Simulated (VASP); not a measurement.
Set up this calculation in VASP 6.6.1, as the native input.

```yaml
Task: single point
Functional: PBE
Potentials_or_basis: VASP PAW PBE potentials, release 64 (H, Pb_d, N, O)
Cutoff: 600 eV
k_mesh: 5 × 5 × 5
Occupations: gaussian, width 0.2 eV
Spin: no spin polarisation
Dipole_correction: no
Further_INCAR_settings: ALGO = Normal; EDIFF = 1e-06; NBANDS = 31
```

The structure of HPbNO4 lies in POSCAR:

```
HPbNO4
1.0
   -2.4365349000      2.4365349000      3.2450190394
    2.4365349000     -2.4365349000      3.2450190394
    2.4365349000      2.4365349000     -3.2450190394
H Pb N O
1 1 1 4
Direct
    0.7500000000      0.2500000000      0.5000000000
    0.5000000000      0.5000000000      0.0000000000
    0.0000000000      0.0000000000      0.0000000000
    0.3358277488      0.2297600173      0.3130864782
    0.7702399827      0.0833264609      1.1060677315
    0.9166735391      1.0227412707      0.6869135218
   -0.0227412707      0.6641722512     -0.1060677315
```

The cell was generated, and may not be a known phase.

These files were run (other wordings do the same):

INCAR

```
SYSTEM = HPbNO4
PREC = Accurate
ENCUT = 600
EDIFF = 1E-6
ISMEAR = 0
SIGMA = 0.2
LREAL = .FALSE.
LASPH = .TRUE.
NELM = 120
ALGO = Normal
ISIF = 2
LWAVE = .FALSE.
LCHARG = .TRUE.
GGA = PE
LELF = .TRUE.
LVHAR = .TRUE.
NBANDS = 31
GGA_COMPAT = .FALSE.
```

KPOINTS

```
Automatic mesh
0
G
  5 5 5
  0 0 0
```

Potentials or basis: VASP PAW PBE potentials, release 64 (H, Pb_d, N, O).

Launch:

```bash
$ cat potpaw_PBE.64/H/POTCAR potpaw_PBE.64/Pb_d/POTCAR potpaw_PBE.64/N/POTCAR potpaw_PBE.64/O/POTCAR > POTCAR
$ mpirun -np 1 vasp_std > vasp.out
```

It gave:

The pressure is 0.6 GPa, the largest force is 0.185 eV/Å and the band gap on the k mesh is 2.96 eV (least direct gap 3.06 eV).

Caveat: spin-orbit coupling is left out, which moves the levels of the heavy elements.

It took 66 s on 1 thread of Intel(R) Xeon(R) Processor (Emerald Rapids), on a shared host, peak memory 0.27 GiB.
